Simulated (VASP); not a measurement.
Runs of VASP 6.6.1 on Ni. The structure is that of space group Pm-3m (No. 221), or close to it. The cells are those of the table. This isn't the form of Ni at room conditions, which is fcc.

```tsv
cell	k mesh	gap on the mesh (eV)	pressure (GPa)
a = 2.375 Å, 1 atom	15 × 15 × 15	none	-14.6
a = 2.287 Å, 1 atom	22 × 22 × 22	none	-0.1
a = 2.224 Å, 1 atom	15 × 15 × 15	none	16.8
a = 2.346 Å, 1 atom	15 × 15 × 15	none	(a)
```

Alike in all rows: task single point; level PBEsol; potentials or basis VASP PAW PBE potentials, release 64 (Ni); no spin polarisation; cutoff (eV) 600; smearing fermi-dirac 0.1 eV.

Question: Estimate the missing entries.

Answer: (a) -10.9.

Caveats: the PAW data sets were made with another functional, which shifts forces and pressure a little; the run has no spin polarisation; the cell stands under tension (at least some runs); the cell stands under pressure (at least some runs).

A gap of «none» marks levels without a gap at the run's occupations.

Cost: 4 timed runs behind this (PBEsol single point) took 15 to 37 s of wall time each, on one MPI rank of Intel Xeon (Emerald Rapids) or Intel Xeon 8481C. Launch command: `mpirun -np 1 vasp_std > vasp.out`. The hosts were shared with other jobs.
